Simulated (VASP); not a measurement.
A run of VASP 6.6.1 is set up as follows.

Contents of INCAR:

```
SYSTEM = Ni2O5
PREC = Accurate
ENCUT = 520
EDIFF = 1E-6
ISMEAR = -1
SIGMA = 0.06122561905347299
LREAL = .FALSE.
LASPH = .TRUE.
NELM = 100
ALGO = Normal
ISIF = 2
LWAVE = .FALSE.
LCHARG = .FALSE.
GGA = PE
NBANDS = 63
KPAR = 4
```

KPOINTS

```
regular mesh
0
G
  22 22 22
  0 0 0
```

File POSCAR:

```
Ni2O5
1.0
    5.0489551405      0.0000000000      0.0000000000
    0.0000000000      5.0489551405      0.0000000000
    0.0000000000      0.0000000000      5.0489551405
Ni O
4 10
Direct
    0.0000000000      0.0000000000      0.0000000000
    0.5000000000      0.5000000000      0.0000000000
    0.5000000000      0.0000000000      0.5000000000
    0.0000000000      0.5000000000      0.5000000000
    0.5000000000      0.0000000000      0.0000000000
    0.0000000000      0.5000000000      0.0000000000
    0.0000000000      0.0000000000      0.5000000000
    0.5000000000      0.5000000000      0.5000000000
    0.7500000000      0.7500000000      0.2500000000
    0.7500000000      0.2500000000      0.7500000000
    0.2500000000      0.7500000000      0.7500000000
    0.7500000000      0.2500000000      0.2500000000
    0.2500000000      0.7500000000      0.2500000000
    0.2500000000      0.2500000000      0.7500000000
```

Potentials or basis: VASP PAW PBE potentials, release 64 (Ni, O).

Command:

```console
$ cat potpaw_PBE.64/Ni/POTCAR potpaw_PBE.64/O/POTCAR > POTCAR
$ mpirun -np 4 vasp_std > vasp.out
```

Estimate the band gap on the k mesh.

zero (bands 50 and 51 overlap by 0.39 eV).

Predict the pressure.

-9.1 GPa.

Caveat: the cell stands under tension; the run has no spin polarisation; semilocal functionals often make such compounds metallic where correlation or magnetic order opens a gap, which also shifts bond lengths. With open d or f shells a metallic result of PBE can be an artefact of self-interaction; +U or a hybrid may open a gap.

Time and hardware: the PBE single point behind this (14 atoms in its input) took 9.5 min of wall time on 4 MPI ranks of Intel Xeon 6975P-C (Granite Rapids). The host was shared with other jobs, which can slow a run.
